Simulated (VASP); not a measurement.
## Al: relaxation of volume and atoms at fixed shape with LDA

Al:

```
Al
1.0
     0.00000    2.02481    2.02481
     2.02481    0.00000    2.02481
     2.02481    2.02481    0.00000
Al
1
Direct
  0.00000 0.00000 0.00000
```

```yaml
Program: VASP 6.6.1
Task: relaxation of volume and atoms at fixed shape
Functional: LDA
Potentials_or_basis: VASP PAW LDA potentials, release 64 (Al)
Cutoff: 500 eV
k_mesh: 9 × 9 × 9
Occupations: fermi-dirac, width 0.1 eV
Spin: no spin polarisation
Dipole_correction: no
Further_INCAR_settings: ALGO = Normal; EDIFF = 1e-07; IBRION = 2; EDIFFG = -0.01; NSW = 80; ISIF = 8
```

The relaxed volume is 15.86 Å³/atom, the relaxed cell is a = 2.820 Å, b = 2.820 Å, c = 2.820 Å, α = 60.00°, β = 60.00°, γ = 60.00° and the space group after relaxing (to 0.1 Å) is Fm-3m (No. 225). The energy gained by relaxing is 8.2 meV/atom and the ionic steps are 3. The pressure after relaxing is 0.0 GPa and the band gap on the k mesh is zero (an odd number of electrons rules out a gap without spin polarisation).

Step by step:
```csv
step,energy change (eV),largest force (eV/Å),pressure (GPa),volume (Å³)
1,0.0000,0.0000,-3.42,16.60
2,-0.0080,0.0000,0.54,15.77
3,-0.0082,0.0000,0.00,15.86
```

Final structure:
```
Al
1.0
     0.00000    1.99436    1.99436
     1.99436    0.00000    1.99436
     1.99436    1.99436    0.00000
Al
1
Direct
  0.00000 0.00000 0.00000
```

Levels at points of the mesh, in eV from the Fermi level:
| k point | band 1 | band 2 | band 3 | band 4 |
| --- | --- | --- | --- | --- |
| (0.00, 0.00, 0.00) | -11.35 | 12.81 | 12.81 | 12.81 |

It took 4.1 s on 1 thread of Intel Xeon 8481C, on a shared host, peak memory 0.12 GiB.

LDA usually gives volumes a few per cent too small. Zero-point motion and thermal expansion aren't in these numbers.
